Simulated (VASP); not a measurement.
**Rh12S: single point with PBE**

Rh12S, a slab with vacuum:

```
Rh S
1.0
     5.41659    0.00000    0.00000
     0.00000    5.41659    0.00000
     0.00000    0.00000   19.17374
Rh S
12 1
Direct
  0.25000 0.25000 0.20862
  0.25000 0.75000 0.20862
  0.75000 0.25000 0.20862
  0.75000 0.75000 0.20862
  0.00000 0.00000 0.30450
  0.00000 0.50000 0.30450
  0.50000 0.00000 0.30450
  0.50000 0.50000 0.30450
  0.25000 0.25000 0.40022
  0.25000 0.75000 0.40022
  0.75000 0.25000 0.40022
  0.75000 0.75000 0.40022
  0.33333 0.33333 0.50486
```

```yaml
Program: VASP 6.6.1
Task: single point
Functional: PBE
Potentials_or_basis: VASP PAW PBE potentials, release 64 (Rh_pv, S)
Cutoff: 520 eV
k_mesh: 5 × 5 × 1
Occupations: gaussian, width 0.1 eV
Spin: no spin polarisation
```

```
Largest force          : 0.911 eV/Å
Band gap on the k mesh : zero (bands 93 and 94 overlap by 0.73 eV)
```

Forces in eV/Å, atoms in the order of the input:
```
Rh  -0.027 -0.027  0.089
Rh  -0.010  0.009 -0.043
Rh   0.009 -0.010 -0.043
Rh  -0.123 -0.123 -0.128
Rh   0.067  0.067  0.082
Rh   0.091 -0.078 -0.028
Rh  -0.078  0.091 -0.028
Rh  -0.021 -0.021 -0.286
Rh  -0.272 -0.272 -0.467
Rh  -0.016 -0.307  0.483
Rh  -0.307 -0.016  0.483
Rh   0.043  0.043 -0.073
S    0.644  0.644 -0.041
```

Levels at points of the mesh, in eV from the Fermi level:
| k point | band 90 | band 91 | band 92 | band 93 | band 94 | band 95 | band 96 | band 97 |
| --- | --- | --- | --- | --- | --- | --- | --- | --- |
| (0.00, 0.00, 0.00) | 0.24 | 0.25 | 0.32 | 0.35 | 0.43 | 0.50 | 0.50 | 0.64 |

Wall time 44 min on 1 thread of Intel Xeon 8259CL (shared host), peak memory 0.72 GiB.
